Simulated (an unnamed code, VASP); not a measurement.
Rh in VASP and in the unnamed code

File INCAR:

```
ALGO     = Normal         # electronic algorithm
EDIFF    = 1E-6           # SCF threshold, eV
ENCUT    = 530            # plane-wave cutoff, eV
GGA      = CA             # functional
GGA_COMPAT= F            
ISIF     = 2              # what is computed and relaxed
ISMEAR   = -1             # smearing method
LASPH    = T              # aspherical terms in the spheres
LCHARG   = F              # write CHGCAR
LREAL    = F              # projectors in reciprocal space
LWAVE    = F              # write WAVECAR
NBANDS   = 24             # bands
NELM     = 120            # most SCF steps
PREC     = Accurate       # precision mode
SIGMA    = 0.1            # smearing width, eV
```

The input KPOINTS:

```
k-points
0
Gamma
  15 15 8
```

Contents of POSCAR:

```
Rh
1.0
    2.6335999817      0.0000000000      0.0000000000
   -1.3167999908      2.2807644875      0.0000000000
    0.0000000000      0.0000000000      4.2489441583
Rh
2
Direct
    0.3333333333      0.6666666667      0.2500000000
    0.6666666667      0.3333333333      0.7500000000
```

Input for the unnamed code:

```yaml
crystal:
  lattice:
    - [2.6335999817, 0.0, 0.0]
    - [-1.3167999908, 2.2807644875, 0.0]
    - [0.0, 0.0, 4.2489441583]
  atoms:
    - { symbol: Rh, position: [0.3333333333, 0.6666666667, 0.25] }
    - { symbol: Rh, position: [0.6666666667, 0.3333333333, 0.75] }
hamiltonian:
  xc: lda
  pseudopotentials:
    kind: paw
    paw:
      Rh: "pseudopotentials/Rh.paw"
basis:
  ecutwfc: 420
  fft_grid_basis: typed
kpoints:
  mp_grid: { grid: [15, 15, 8], shift: [0, 0, 0] }
magnetization:
  spin_polarized: false
scf:
  occupations: { method: fermi_dirac, width: 0.1 }
  lower_state_search: "off"
output:
  stress: true
```

Alike in both runs: task single point; functional LDA; k mesh 15 × 15 × 8; occupations fermi-dirac, width 0.1 eV; no spin polarisation.

|  | VASP | unnamed code |
| --- | --- | --- |
| version | VASP 6.6.1 | unnamed code |
| potentials or method | VASP PAW LDA potentials, release 64 (Rh_sv_GW), cutoff 530 eV | plane waves (420 eV) with PAW, scalar-relativistic |
| valence electrons in the cell | 34 | 34 |

The unnamed code gave:

* pressure (GPa): 14.0

Task: What did VASP give for the same quantities?

Result: Pressure (GPa): 12.1.

LDA's correlation is that of Perdew and Zunger in VASP and of Perdew and Wang (1992) in the unnamed code.
